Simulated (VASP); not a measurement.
# TiGe6Mo2 (Immm) in VASP: notebook

Runs on TiGe6Mo2. Level: PBE. Tasks: single point.

Program: VASP 6.6.1. These are calculated values, not measurements. Logs are shortened: lines on timing, memory, paths and dates and some standing lists are left out, and cuts for length are marked.

## 1. The cell of the first run

It takes space group Immm (No. 71, orthorhombic). The conventional cell has a = 3.346 Å, b = 8.395 Å, c = 10.040 Å, α = 90.00°, β = 90.00°, γ = 90.00°. Within 3.6 Å of Ti (site symmetry mmm) lie 10 Ge at 2.75 to 2.84 Å and 2 Ti at 3.35 Å and 2 Mo at 3.35 Å. Ge (site symmetry m2m) has 9 Ge at 2.72 to 3.35 Å and 4 Mo at 2.73 Å and 1 Ti at 2.84 Å within 3.6 Å. Ge (site symmetry m) has 3 Mo at 2.71 to 2.84 Å and 9 Ge at 2.71 to 3.41 Å and 2 Ti at 2.75 Å within 3.6 Å. Within 3.6 Å of Mo (site symmetry mm2) lie 10 Ge at 2.71 to 2.84 Å and 3 Mo at 3.35 Å and 1 Ti at 3.35 Å.

## 2. Single point, PBE

Input file INCAR:

```
ALGO     = Normal         # electronic algorithm
EDIFF    = 1E-6           # SCF threshold, eV
ENCUT    = 520            # plane-wave cutoff, eV
GGA      = PE             # functional
ISIF     = 2              # what is computed and relaxed
ISMEAR   = 0              # smearing method
LASPH    = True           # aspherical terms in the spheres
LCHARG   = True           # write CHGCAR
LELF     = True           # ELF
LREAL    = False          # projectors in reciprocal space
LVHAR    = True         
LWAVE    = False          # write WAVECAR
NBANDS   = 72             # bands
NELM     = 60             # most SCF steps
PREC     = Accurate       # precision mode
SIGMA    = 0.1            # smearing width, eV
```

Input file KPOINTS:

```
k-points
0
Gamma
  6 6 6
```

Input file POSCAR:

```
TiGe6Mo2
1.0
   -1.6730878000      4.1975866000      5.0198415000
    1.6730878000     -4.1975866000      5.0198415000
    1.6730878000      4.1975866000     -5.0198415000
Ti Ge Mo
1 6 2
Direct
    0.0000000000      0.0000000000      0.0000000000
    0.6617770000      0.0000000000      0.6617770000
    0.9916960000      0.3302330000      0.6614630000
    0.3312300000      0.6697670000      0.6614630000
    0.3382230000      0.0000000000      0.3382230000
    0.6687700000      0.3302330000      0.3385370000
    0.0083040000      0.6697670000      0.3385370000
    0.3333690000      0.3333690000      0.0000000000
    0.6666310000      0.6666310000      0.0000000000
```

Potentials or basis: VASP PAW PBE potentials, release 64 (Ti_sv, Ge_d, Mo_sv).

On the command line:

```bash
cat potpaw_PBE.64/Ti_sv/POTCAR potpaw_PBE.64/Ge_d/POTCAR potpaw_PBE.64/Mo_sv/POTCAR > POTCAR
mpirun -np 1 vasp_std > vasp.out
```

OUTCAR:

```text
EDIFF = 1E-6
   ENCUT = 520
   GGA = PE
   ISIF = 2
   ISMEAR = 0
   LASPH = True
   LREAL = False
   NELM = 60
   PREC = Accurate

 ion  position               nearest neighbor table
   1  0.000  0.000  0.000-   4 2.75   7 2.75   3 2.75   7 2.75   3 2.75   6 2.75   6 2.75   4 2.75
                             2 2.84   5 2.84
   2  0.662  0.000  0.662-   5 2.72   9 2.73   8 2.73   8 2.73   9 2.73   6 2.81   7 2.81   6 2.81
                             7 2.81   1 2.84
   3  0.992  0.330  0.661-   9 2.71   9 2.71   6 2.71   1 2.75   1 2.75   7 2.76   7 2.76   5 2.81
                             5 2.81   8 2.84
   4  0.331  0.670  0.661-   8 2.71   8 2.71   7 2.71   1 2.75   1 2.75   6 2.76   6 2.76   5 2.81
                             5 2.81   9 2.84
   5  0.338  0.000  0.338-   2 2.72   9 2.73   9 2.73   8 2.73   8 2.73   4 2.81   4 2.81   3 2.81
                             3 2.81   1 2.84
   6  0.669  0.330  0.339-   9 2.71   9 2.71   3 2.71   1 2.75   1 2.75   4 2.76   4 2.76   2 2.81
                             2 2.81   8 2.84
   7  0.008  0.670  0.339-   8 2.71   8 2.71   4 2.71   1 2.75   1 2.75   3 2.76   3 2.76   2 2.81
                             2 2.81   9 2.84
   8  0.333  0.333  0.000-   4 2.71   7 2.71   4 2.71   7 2.71   5 2.73   2 2.73   2 2.73   5 2.73
                             3 2.84   6 2.84   9 3.35
   9  0.667  0.667  0.000-   3 2.71   6 2.71   3 2.71   6 2.71   5 2.73   2 2.73   5 2.73   2 2.73
                             7 2.84   4 2.84   8 3.35

  LATTYP: Found a body centered orthorhombic cell.
 ALAT       =     3.3461756000
 B/A-ratio  =     2.5088860250
 C/A-ratio  =     3.0003455288

  Lattice vectors:

 A1 = (  -1.6730878000,   4.1975866000,   5.0198415000)
 A2 = (   1.6730878000,  -4.1975866000,   5.0198415000)
 A3 = (   1.6730878000,   4.1975866000,  -5.0198415000)

Analysis of symmetry for initial positions (statically):
=====================================================================
 Subroutine PRICEL returns:
 Original cell was already a primitive cell.

 Routine SETGRP: Setting up the symmetry group for a
 body centered orthorhombic supercell.

 Subroutine GETGRP returns: Found  8 space group operations
 (whereof  8 operations were pure point group operations)
 out of a pool of  8 trial point group operations.

The static configuration has the point symmetry D_2h.

Analysis of symmetry for dynamics (positions and initial velocities):
=====================================================================
 Subroutine PRICEL returns:
 Original cell was already a primitive cell.

 Routine SETGRP: Setting up the symmetry group for a
 body centered orthorhombic supercell.

 Subroutine GETGRP returns: Found  8 space group operations
 (whereof  8 operations were pure point group operations)
 out of a pool of  8 trial point group operations.

The dynamic configuration has the point symmetry D_2h.

 Subroutine INISYM returns: Found  8 space group operations
 (whereof  8 operations are pure point group operations),
 and found     1 'primitive' translations

----------------------------------------------------------------------------------------

                                     Primitive cell

  volume of cell :     141.0160

  direct lattice vectors                    reciprocal lattice vectors
    -1.673087800  4.197586600  5.019841500     0.000000000  0.119116065  0.099604739
     1.673087800 -4.197586600  5.019841500     0.298848632  0.000000000  0.099604739
     1.673087800  4.197586600 -5.019841500     0.298848632  0.119116065  0.000000000

  length of vectors
     6.754092444  6.754092444  6.754092444     0.155273117  0.315010490  0.321712825

  position of ions in fractional coordinates (direct lattice)
     0.000000000  0.000000000  0.000000000
     0.661777000  0.000000000  0.661777000
     0.991696000  0.330233000  0.661463000
     0.331230000  0.669767000  0.661463000
     0.338223000  0.000000000  0.338223000
     0.668770000  0.330233000  0.338537000
     0.008304000  0.669767000  0.338537000
     0.333369000  0.333369000  0.000000000
     0.666631000  0.666631000  0.000000000

  ion indices of the primitive-cell ions
   primitive index   ion index
                 1           1
                 2           2
                 3           3
                 4           4
                 5           5
                 6           6
                 7           7
                 8           8
                 9           9

----------------------------------------------------------------------------------------

 KPOINTS: k-points

Automatic generation of k-mesh.
 Grid dimensions read from file:
 generate k-points for:    6    6    6

 Generating k-lattice:

  Cartesian coordinates                     Fractional coordinates (reciprocal lattice)
     0.000000000  0.019852678  0.016600790     0.166666667 -0.000000000  0.000000000
     0.049808105  0.000000000  0.016600790    -0.000000000  0.166666667  0.000000000
     0.049808105  0.019852678  0.000000000    -0.000000000  0.000000000  0.166666667

  Length of vectors
     0.025878853  0.052501748  0.053618804

  Shift w.r.t. Gamma in fractional coordinates (k-lattice)
     0.000000000  0.000000000  0.000000000

 Subroutine IBZKPT returns following result:
 ===========================================

 Found     46 irreducible k-points:

 Following reciprocal coordinates:
            Coordinates               Weight
  0.000000  0.000000  0.000000      1.000000
  0.166667  0.000000 -0.000000      4.000000
  0.333333  0.000000 -0.000000      4.000000
  0.500000  0.000000 -0.000000      2.000000
  0.000000  0.166667 -0.000000      4.000000
  0.166667  0.166667 -0.000000      8.000000
[... 16 lines left out ...]
 -0.166667  0.166667  0.166667      2.000000
  0.166667  0.333333  0.166667      4.000000
 [... further k-points ...]
   k-points           NKPTS =     46   k-points in BZ     NKDIM =     46   number of bands    NBANDS=     72
   number of dos      NEDOS =    301   number of ions     NIONS =      9
   total plane-waves  NPLWV = 125000
   dimension x,y,z NGX =    50 NGY =   50 NGZ =   50
   dimension x,y,z NGXF=   100 NGYF=  100 NGZF=  100
   ions per type =               1   6   2
   NGX,Y,Z   is equivalent  to a cutoff of  12.31, 12.31, 12.31 a.u.
   NGXF,Y,Z  is equivalent  to a cutoff of  24.61, 24.61, 24.61 a.u.
 SYSTEM =  unknown system
   PREC   = accura    normal or accurate (medium, high low for compatibility)
   ISTART =      0    job   : 0-new  1-cont  2-samecut
   ICHARG =      2    charge: 1-file 2-atom 10-const
   ISPIN  =      1    spin polarized calculation?
   LNONCOLLINEAR =      F non collinear calculations
   LSORBIT =      F    spin-orbit coupling
   LASPH  =      T    aspherical Exc in radial PAW
   ENCUT  =  520.0 eV  38.22 Ry    6.18 a.u.  12.56 12.56 12.56*2*pi/ulx,y,z
   NELM   =     60;   NELMIN=  2; NELMDL= -5     # of ELM steps
   EDIFF  = 0.1E-05   stopping-criterion for ELM
   LREAL  =      F    real-space projection
   EDIFFG = 0.1E-04   stopping-criterion for IOM
   NSW    =      0    number of steps for IOM
   IBRION =     -1    ionic relax: 0-MD 1-quasi-New 2-CG
   NFREE  =      0    steps in history (QN), initial steepest desc. (CG)
   ISIF   =      2    stress and relaxation
   ISYM   =      2    0-nonsym 1-usesym 2-fastsym
   POTIM  = 0.5000    time-step for ionic-motion
   TEBEG  =    0.0;   TEEND  =   0.0 temperature during run
   PSTRESS=    0.0 pullay stress
   NELECT =     124.0000    total number of electrons
   NUPDOWN=      -1.0000    fix difference up-down
   EMIN   =  10.00;   EMAX   =-10.00  energy-range for DOS
   EFERMI =   0.00;   METHOD = LEGACY
   ISMEAR =     0;   SIGMA  =   0.10  broadening in eV -4-tet -1-fermi 0-gaus
   EFERMI_NEDOS =   21; number of points for ismear=-14 and -15
   IALGO  =     38    algorithm
   IMIX   =      4    mixing-type and parameters
     AMIX     =   0.40;   BMIX     =  1.00
     AMIX_MAG =   1.60;   BMIX_MAG =  1.00
  volume/ion in A,a.u.               =      15.67       105.74
  Fermi-wavevector in a.u.,A,eV,Ry     =   1.568409  2.963863 33.469054  2.459906
  Thomas-Fermi vector in A             =   2.670444
   LORBIT       =      0    0 simple, 1 ext, 2 COOP (PROOUT), +10 PAW based schemes
   GGA     = PE    functional components
   LHFCALC =     F    Hartree Fock is set to
   AEXX    =    0.0000 exact exchange contribution
   IVDW    =     0    specifies the selected vdW correction
   LEPSILON=     F    determine dielectric tensor
   LRPA    =     F    only Hartree local field effects (RPA)
 non-spin polarized calculation
 Gauss-broadening in eV      SIGMA  =   0.10
  energy-cutoff  :      520.00
  volume of cell :      141.02
 maximum number of plane-waves:      3823
   NGX = 25   NGY = 25   NGZ = 25

 number of electron     124.0000031 magnetization

 Free energy of the ion-electron system (eV)
  ---------------------------------------------------
  ext. energy  EPLUGINS =         0.00000000
  ---------------------------------------------------
  free energy    TOTEN  =       -58.59886742 eV

  energy without entropy =      -58.57784893  energy(sigma->0) =      -58.58835817

 E-fermi :   9.4033     XC(G=0): -12.4828

 val. band max:        9.3988368753   @ k =   0.5000   0.5000   0.5000
 cond. band min:       9.4088736506   @ k =   0.5000   0.5000   0.5000
 fundamental gap:      0.0100367753
 Fermi energy:         9.4033418931

 k-point     1 :       0.0000    0.0000    0.0000
  band No.  band energies     occupation
      1     -51.3459      2.00000
      2     -51.3410      2.00000
      3     -47.2550      2.00000
      4     -25.5228      2.00000
      5     -25.4763      2.00000
      6     -25.4712      2.00000
[... 64 lines left out ...]
     71      13.2557      0.00000
     72      13.4795      0.00000

 k-point     2 :       0.1667    0.0000   -0.0000
  band No.  band energies     occupation
      1     -51.3459      2.00000
      2     -51.3410      2.00000
      3     -47.2550      2.00000
      4     -25.5231      2.00000
      5     -25.4770      2.00000
      6     -25.4706      2.00000
[... 1642 lines left out ...]
 k-point    24 :       0.1667    0.3333    0.1667
  band No.  band energies     occupation
      1     -51.3363      2.00000
      2     -51.3316      2.00000
      3     -47.2475      2.00000
      4     -25.5403      2.00000
      5     -25.5297      2.00000
      6     -25.5043      2.00000
[... 64 lines left out ...]
     71      12.8486      0.00000
     72      13.1497      0.00000

 [... further k-points ...]
[... 5 lines left out ...]
  --------------------------------------------------------------------------------------
  -------------------------------------------------------------------------------------
  Total        0.4998433      0.2701271     -0.1184853      0.0000000      0.0000000      0.0000000
  in kB        5.6790548      3.0690949     -1.3461905      0.0000000      0.0000000      0.0000000
  external PRESSURE =       2.4673197 kB  Pullay stress =       0.0000000 kB

 VOLUME and BASIS-vectors are now :
 -----------------------------------------------------------------------------
  energy-cutoff  :      520.00
  volume of cell :      141.02
      direct lattice vectors                 reciprocal lattice vectors
    -1.673087800  4.197586600  5.019841500     0.000000000  0.119116065  0.099604739
     1.673087800 -4.197586600  5.019841500     0.298848632  0.000000000  0.099604739
     1.673087800  4.197586600 -5.019841500     0.298848632  0.119116065  0.000000000

 POSITION                                       TOTAL-FORCE (eV/Angst)
 -----------------------------------------------------------------------------------
      0.00000      0.00000      0.00000         0.000000     -0.000000     -0.000000
      0.00000      5.55573      0.00000        -0.000000      0.030147      0.000000
     -0.00000      5.55310      3.31543        -0.000000      0.007449      0.017442
      1.67309      1.35551      1.70441         0.000000      0.007449     -0.017442
      0.00000      2.83944      0.00000         0.000000     -0.030147     -0.000000
      0.00000      2.84208      3.31543        -0.000000     -0.007449      0.017442
      1.67309     -1.35551      1.70441         0.000000     -0.007449     -0.017442
      0.00000      0.00000      3.34692         0.000000      0.000000     -0.009965
      0.00000      0.00000      6.69276        -0.000000      0.000000      0.009965
 -----------------------------------------------------------------------------------
    total drift:                                0.000000     -0.000000      0.000000

  FREE ENERGIE OF THE ION-ELECTRON SYSTEM (eV)
  ---------------------------------------------------
  free  energy   TOTEN  =       -58.5988674216 eV

  energy  without entropy=      -58.5778489254  energy(sigma->0) =      -58.58835817
```

Run time: 13 min. Hardware: 1 thread of Intel Xeon 6975P-C (Granite Rapids), shared host; peak memory 0.58 GiB.

Results:

```
Free energy            : -58.5989 eV
Pressure               : 0.2 GPa
Largest force          : 0.030 eV/Å
Band gap on the k mesh : zero (bands 62 and 63 overlap by 1.50 eV)
```

Forces on the atoms (eV/Å):
```
Ti   0.000  0.000  0.000
Ge   0.000  0.030  0.000
Ge   0.000  0.007  0.017
Ge   0.000  0.007 -0.017
Ge   0.000 -0.030  0.000
Ge   0.000 -0.007  0.017
Ge   0.000 -0.007 -0.017
Mo   0.000  0.000 -0.010
Mo   0.000  0.000  0.010
```

Levels at points of the mesh, in eV from the Fermi level:
```
           k point  band 59  band 60  band 61  band 62  band 63  band 64  band 65  band 66
(0.00, 0.00, 0.00)    -0.69    -0.58     0.03     0.94     1.09     1.14     1.57     2.88
(0.50, 0.00, 0.00)    -0.92    -0.44    -0.24     0.52     0.81     0.95     1.22     1.98
(0.00, 0.50, 0.00)    -1.62    -1.26    -0.96    -0.87    -0.18     1.84     1.86     1.92
(0.50, 0.50, 0.00)    -1.59    -1.46    -1.42    -0.82     0.13     0.58     0.77     1.86
(0.50, 0.50, 0.50)    -0.70    -0.61     0.00     0.01     0.01     0.63     1.24     1.39
```

## 3. Single point, PBE

Input file INCAR:

```
  ALGO = Normal
  EDIFF = 1E-7
  ENCUT = 520
  GGA = PE
  ISIF = 2
  ISMEAR = 0
  LASPH = T
  LCHARG = F
  LREAL = F
  LWAVE = F
  NBANDS = 72
  NELM = 80
  PREC = Accurate
  SIGMA = 0.2
```

KPOINTS is that of step 2.

Input file POSCAR:

```
TiGe6Mo2
1.0
   -3.3461756000      0.0000000000      0.0000000000
   -1.6730878000     -4.1975866000      5.0198415000
   -1.6730878000      4.1975866000      5.0198415000
Ti Ge Mo
1 6 2
Direct
    0.0000000000      0.0000000000      0.0000000000
    0.0000000000      0.3382230000      0.6617770000
    0.6697670000      0.6687700000      0.9916960000
    0.3302330000      0.0083040000      0.3312300000
    0.0000000000      0.6617770000      0.3382230000
    0.6697670000      0.9916960000      0.6687700000
    0.3302330000      0.3312300000      0.0083040000
    0.6666310000      0.3333690000      0.3333690000
    0.3333690000      0.6666310000      0.6666310000
```

Potentials or basis: VASP PAW PBE potentials, release 64 (Ti_sv, Ge_d, Mo_sv).

On the command line:

```bash
cat potpaw_PBE.64/Ti_sv/POTCAR potpaw_PBE.64/Ge_d/POTCAR potpaw_PBE.64/Mo_sv/POTCAR > POTCAR
mpirun -np 1 vasp_std > vasp.out
```

Run time: 6.6 min. Hardware: 1 thread of Intel Xeon 6975P-C (Granite Rapids), shared host; peak memory 0.5 GiB.

The run converged. Its results:

```yaml
Free_energy: -58.6269 eV
Pressure: 0.3 GPa
Largest_force: 0.028 eV/Å
Band_gap_on_the_k_mesh: zero (bands 62 and 63 overlap by 1.50 eV)
```

Forces on the atoms (eV/Å):
```
Ti   0.000  0.000  0.000
Ge   0.000  0.028  0.000
Ge   0.000  0.009  0.023
Ge   0.000  0.009 -0.023
Ge   0.000 -0.028  0.000
Ge   0.000 -0.009  0.023
Ge   0.000 -0.009 -0.023
Mo   0.000  0.000 -0.010
Mo   0.000  0.000  0.010
```

Stress tensor (GPa, compression positive):
```
 0.47  0.00  0.00
 0.00  0.33  0.00
 0.00  0.00 -0.01
```

Levels at points of the mesh, in eV from the Fermi level:
| k point | band 60 | band 61 | band 62 | band 63 | band 64 | band 65 |
| --- | --- | --- | --- | --- | --- | --- |
| (0.00, 0.00, 0.00) | -0.57 | 0.04 | 0.95 | 1.10 | 1.15 | 1.59 |
| (0.50, 0.00, 0.00) | -1.25 | -0.96 | -0.86 | -0.17 | 1.85 | 1.86 |
| (0.00, 0.50, 0.00) | -0.43 | -0.24 | 0.53 | 0.82 | 0.96 | 1.23 |
| (0.50, 0.50, 0.00) | -1.45 | -1.41 | -0.81 | 0.14 | 0.59 | 0.78 |
| (0.00, 0.50, 0.50) | -0.60 | 0.01 | 0.01 | 0.02 | 0.64 | 1.25 |
